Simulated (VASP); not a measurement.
# Cr in VASP: further runs, part 2 of 2

VASP 6.6.1. Earlier steps stand in the parts before.

### 3 Single point, PBE, collinear spin, ferromagnetic start

INCAR reads:

```
PREC     = Accurate       # precision mode
ENCUT    = 400            # plane-wave cutoff, eV
EDIFF    = 1E-6           # SCF threshold, eV
ISMEAR   = -1             # smearing method
SIGMA    = 0.08           # smearing width, eV
LREAL    = F              # projectors in reciprocal space
LASPH    = T              # aspherical terms in the spheres
NELM     = 200            # most SCF steps
ALGO     = Normal         # electronic algorithm
ISIF     = 2              # what is computed and relaxed
LWAVE    = F              # write WAVECAR
LCHARG   = F              # write CHGCAR
ISPIN    = 2              # spin polarisation
MAGMOM   = 2 2 2 2        # initial moments
LORBIT   = 11             # projections on sites
LMAXMIX  = 4              # l up to which the mixer works
LDIPOL   = T            
IDIPOL   = 3            
DIPOL    = 0.5 0.5 0.500
GGA      = PE             # functional
NBANDS   = 36             # bands
GGA_COMPAT= F            
NELMDL   = -8
```

KPOINTS reads:

```
Automatic mesh
0
Gamma
  10 10 1
```

POSCAR reads:

```
Cr
1.0
    4.0283716178      0.0000000000      0.0000000000
   -2.0141858089      3.4886721569      0.0000000000
    0.0000000000      0.0000000000     18.4669000000
Cr
4
Direct
    0.0000000000      0.0000000000      0.4345752434
    0.3333333333      0.6666666667      0.4833414438
    0.6666666667      0.3333333333      0.5166588674
    0.0000000000      0.0000000000      0.5654244452
```

Potentials or basis: VASP PAW PBE potentials, release 64 (Cr_pv).

Command:

```bash
$ cat potpaw_PBE.64/Cr_pv/POTCAR > POTCAR
$ mpirun -np 1 vasp_std > vasp.out
```

OUTCAR:

```text
PREC = Accurate
   ENCUT = 400
   EDIFF = 1E-6
   ISMEAR = -1
   LREAL = F
   LASPH = T
   NELM = 200
   ISIF = 2
   ISPIN = 2
   LORBIT = 11
   GGA = PE
   NELMDL = -8

 ion  position               nearest neighbor table
   1  0.000  0.000  0.435-   4 2.42   2 2.49   2 2.49   2 2.49   3 2.78   3 2.78   3 2.78
   2  0.333  0.667  0.483-   3 2.41   3 2.41   3 2.41   1 2.49   1 2.49   1 2.49   4 2.78   4 2.78
                             4 2.78
   3  0.667  0.333  0.517-   2 2.41   2 2.41   2 2.41   4 2.49   4 2.49   4 2.49   1 2.78   1 2.78
                             1 2.78
   4  0.000  0.000  0.565-   1 2.42   3 2.49   3 2.49   3 2.49   2 2.78   2 2.78   2 2.78

  LATTYP: Found a hexagonal cell.
 ALAT       =     4.0283716178
 C/A-ratio  =     4.5842096391

  Lattice vectors:

 A1 = (   4.0283716178,   0.0000000000,   0.0000000000)
 A2 = (  -2.0141858089,   3.4886721569,   0.0000000000)
 A3 = (   0.0000000000,   0.0000000000,  18.4669000000)

Analysis of symmetry for initial positions (statically):
=====================================================================
 Subroutine PRICEL returns:
 Original cell was already a primitive cell.

 Routine SETGRP: Setting up the symmetry group for a
 hexagonal supercell.

 Subroutine GETGRP returns: Found 12 space group operations
 (whereof 12 operations were pure point group operations)
 out of a pool of 24 trial point group operations.

The static configuration has the point symmetry D_3d.

Analysis of symmetry for dynamics (positions and initial velocities):
=====================================================================
 Subroutine PRICEL returns:
 Original cell was already a primitive cell.

 Routine SETGRP: Setting up the symmetry group for a
 hexagonal supercell.

 Subroutine GETGRP returns: Found 12 space group operations
 (whereof 12 operations were pure point group operations)
 out of a pool of 24 trial point group operations.

The dynamic configuration has the point symmetry D_3d.

Analysis of structural, dynamic, and magnetic symmetry:
[... 164 lines left out ...]

 k-point     1 :       0.0000    0.0000    0.0000
  band No.  band energies     occupation
      1     -45.4700      1.00000
      2     -45.2312      1.00000
      3     -45.2312      1.00000
      4     -45.1765      1.00000
      5     -45.1765      1.00000
      6     -45.1068      1.00000
[... 535 lines left out ...]
     35       1.1430      0.00000
     36       2.2696      0.00000
 Fermi energy:        -1.2113566474

 spin component 2

 k-point     1 :       0.0000    0.0000    0.0000
  band No.  band energies     occupation
      1     -44.7998      1.00000
      2     -44.7998      1.00000
      3     -44.5199      1.00000
      4     -44.4700      1.00000
      5     -44.3516      1.00000
      6     -44.3516      1.00000
[... 535 lines left out ...]
     35       1.5427      0.00000
     36       2.7163      0.00000

------------------------ aborting loop because EDIFF is reached ----------------------------------------

 vacuum level on the upper side and lower side of the slab       (xc-potential included)        -0.004        -0.004

  FORCE on cell =-STRESS in cart. coord.  units (eV):
  Direction    XX          YY          ZZ          XY          YZ          ZX
  --------------------------------------------------------------------------------------
  -------------------------------------------------------------------------------------
  Total       -5.1147390     -5.1147390      1.9304193     -0.0000000      0.0000000      0.0000000
  in kB      -31.5755098    -31.5755098     11.9173186     -0.0000000      0.0000000      0.0000000
  external PRESSURE =     -17.0779004 kB  Pullay stress =       0.0000000 kB

 VOLUME and BASIS-vectors are now :
 -----------------------------------------------------------------------------
  energy-cutoff  :      400.00
  volume of cell :      259.53
      direct lattice vectors                 reciprocal lattice vectors
     4.028371618  0.000000000  0.000000000     0.248239263  0.143321005  0.000000000
    -2.014185809  3.488672157  0.000000000     0.000000000  0.286642010  0.000000000
     0.000000000  0.000000000 18.466900000     0.000000000  0.000000000  0.054150940

 POSITION                                       TOTAL-FORCE (eV/Angst)
 -----------------------------------------------------------------------------------
      0.00000      0.00000      8.02526        -0.000000     -0.000000     -1.137363
     -0.00000      2.32578      8.92582         0.000000      0.000000      0.562604
      2.01419      1.16289      9.54109        -0.000000     -0.000000     -0.562604
      0.00000      0.00000     10.44164         0.000000      0.000000      1.137363
 -----------------------------------------------------------------------------------
    total drift:                                0.000000      0.000000     -0.001995

  FREE ENERGIE OF THE ION-ELECTRON SYSTEM (eV)
  ---------------------------------------------------
  free  energy   TOTEN  =       -31.8601175707 eV

  energy  without entropy=      -31.7384159940  energy(sigma->0) =      -31.79926678

 vacuum level on the upper side and lower side of the slab         2.787         2.787

 total charge

# of ion       s       p       d       tot
------------------------------------------
    1        0.374   6.193   4.136  10.703
    2        0.438   6.283   4.220  10.941
    3        0.438   6.283   4.220  10.941
    4        0.374   6.193   4.136  10.703
--------------------------------------------------
tot          1.624  24.952  16.712  43.288

 magnetization (x)

# of ion       s       p       d       tot
------------------------------------------
    1        0.035   0.019   2.694   2.748
    2       -0.040  -0.027  -1.130  -1.196
    3       -0.040  -0.027  -1.130  -1.196
    4        0.035   0.019   2.694   2.748
--------------------------------------------------
tot         -0.010  -0.015   3.129   3.104
```

OSZICAR:

```text
N       E                     dE             d eps       ncg     rms          rms(c)
DAV:   1     0.327641800920E+03    0.32764E+03   -0.26447E+04  2824   0.956E+02
DAV:   2    -0.242626809405E+02   -0.35190E+03   -0.33879E+03  2128   0.321E+02
DAV:   3    -0.366758794970E+02   -0.12413E+02   -0.11930E+02  2368   0.698E+01
[... 35 lines left out ...]
DAV:  39    -0.318601083886E+02   -0.25082E-04   -0.28156E-06  1884   0.579E-03    0.102E-03
DAV:  40    -0.318601101002E+02   -0.17117E-05   -0.41747E-07  1552   0.201E-03    0.955E-04
DAV:  41    -0.318601126957E+02   -0.25954E-05   -0.33776E-07  1380   0.150E-03    0.885E-04
DAV:  42    -0.318601170239E+02   -0.43283E-05   -0.69629E-07  1604   0.167E-03    0.638E-04
DAV:  43    -0.318601175707E+02   -0.54672E-06   -0.13345E-07  1380   0.103E-03
   1 F= -.31860118E+02 E0= -.31799267E+02  d E =-.121702E+00  mag=     3.4109
```

stdout:

```text
POSCAR found type information on POSCAR Cr
 POSCAR found :  1 types and       4 ions
 scaLAPACK will be used
 LDA part: xc-table for (Slater+PW92), standard interpolation
 POSCAR, INCAR and KPOINTS ok, starting setup
 FFT: planning ... GRIDC
 FFT: planning ... GRID_SOFT
 FFT: planning ... GRID
 WAVECAR not read
 entering main loop
```

It took 11 min on 1 thread of Oxide Virtual Turin-like, shared host; peak memory 0.39 GiB.

Results:

- Free energy: -31.8601 eV
- Largest force: 1.137 eV/Å
- Net moment: 3.41 μB per cell
- Site moments: Cr +2.75, -1.20 (each value once) μB
- Valence electrons inside the program's atomic spheres: Cr 10.70, 10.94 (each value once)

Forces on the atoms (eV/Å):
```
Cr   0.000  0.000 -1.137
Cr   0.000  0.000  0.563
Cr   0.000  0.000 -0.563
Cr   0.000  0.000  1.137
```

Levels at points of the mesh, in eV from the Fermi level:
Spin up:
```
           k point  band 24  band 25  band 26  band 27  band 28  band 29
(0.00, 0.00, 0.00)    -0.47    -0.15    -0.07    -0.07     0.75     0.75
(0.50, 0.00, 0.00)    -0.80    -0.65    -0.30     0.03     0.54     0.98
```
Spin down:
```
           k point  band 20  band 21  band 22  band 23  band 24  band 25
(0.00, 0.00, 0.00)    -1.31    -1.31    -0.31     0.12     0.12     0.35
(0.50, 0.00, 0.00)    -0.89    -0.89    -0.25     0.08     0.45     0.46
```

### 4 Single point, PBE, collinear spin, ferromagnetic start

INCAR reads:

```
SYSTEM = Cr
PREC     = Accurate       ! precision mode
ENCUT    = 400            ! plane-wave cutoff, eV
EDIFF    = 1E-6           ! SCF threshold, eV
ISMEAR   = -1             ! smearing method
SIGMA    = 0.08           ! smearing width, eV
LREAL    = .False.        ! projectors in reciprocal space
LASPH    = .True.         ! aspherical terms in the spheres
NELM     = 200            ! most SCF steps
ALGO     = Normal         ! electronic algorithm
ISIF     = 2              ! what is computed and relaxed
LWAVE    = .False.        ! write WAVECAR
LCHARG   = .True.         ! write CHGCAR
ISPIN    = 2              ! spin polarisation
MAGMOM   = 2 2 2 2        ! initial moments
LORBIT   = 11             ! projections on sites
LMAXMIX  = 4              ! l up to which the mixer works
LDIPOL   = .True.       
IDIPOL   = 3            
DIPOL    = 0.5 0.5 0.500
GGA      = PE             ! functional
LELF     = .True.         ! ELF
LVHAR    = .True.       
LVACPOTAV= .True.       
NBANDS   = 36             ! bands
GGA_COMPAT= .False.      
NELMDL   = -8
```

KPOINTS reads:

```
Automatic mesh
0
Gamma
  10 10 1
  0 0 0
```

POSCAR is that of step 3.

Command:

```bash
$ cat potpaw_PBE.64/Cr_pv/POTCAR > POTCAR
$ mpirun -np 1 vasp_std > vasp.out
```

It took 12 min on 1 thread of Oxide Virtual Turin-like, shared host; peak memory 0.39 GiB.

It converged, with:

- Free energy: -31.8601 eV
- Largest force: 1.137 eV/Å
- Net moment: 3.41 μB per cell
- Site moments: Cr +2.75, -1.20 (each value once) μB
- Valence electrons inside the program's atomic spheres: Cr 10.70, 10.94 (each value once)

Forces on the atoms (eV/Å):
```
Cr   0.000  0.000 -1.137
Cr   0.000  0.000  0.563
Cr   0.000  0.000 -0.563
Cr   0.000  0.000  1.137
```

Levels at points of the mesh, in eV from the Fermi level:
Spin up:
```tsv
k point	band 24	band 25	band 26	band 27	band 28	band 29
(0.00, 0.00, 0.00)	-0.47	-0.15	-0.07	-0.07	0.75	0.75
(0.50, 0.00, 0.00)	-0.80	-0.65	-0.30	0.03	0.54	0.98
```
Spin down:
| k point | band 19 | band 20 | band 21 | band 22 | band 23 | band 24 | band 25 | band 26 |
| --- | --- | --- | --- | --- | --- | --- | --- | --- |
| (0.00, 0.00, 0.00) | -1.66 | -1.31 | -1.31 | -0.31 | 0.12 | 0.12 | 0.35 | 1.23 |
| (0.50, 0.00, 0.00) | -1.39 | -0.89 | -0.89 | -0.25 | 0.08 | 0.45 | 0.46 | 1.03 |
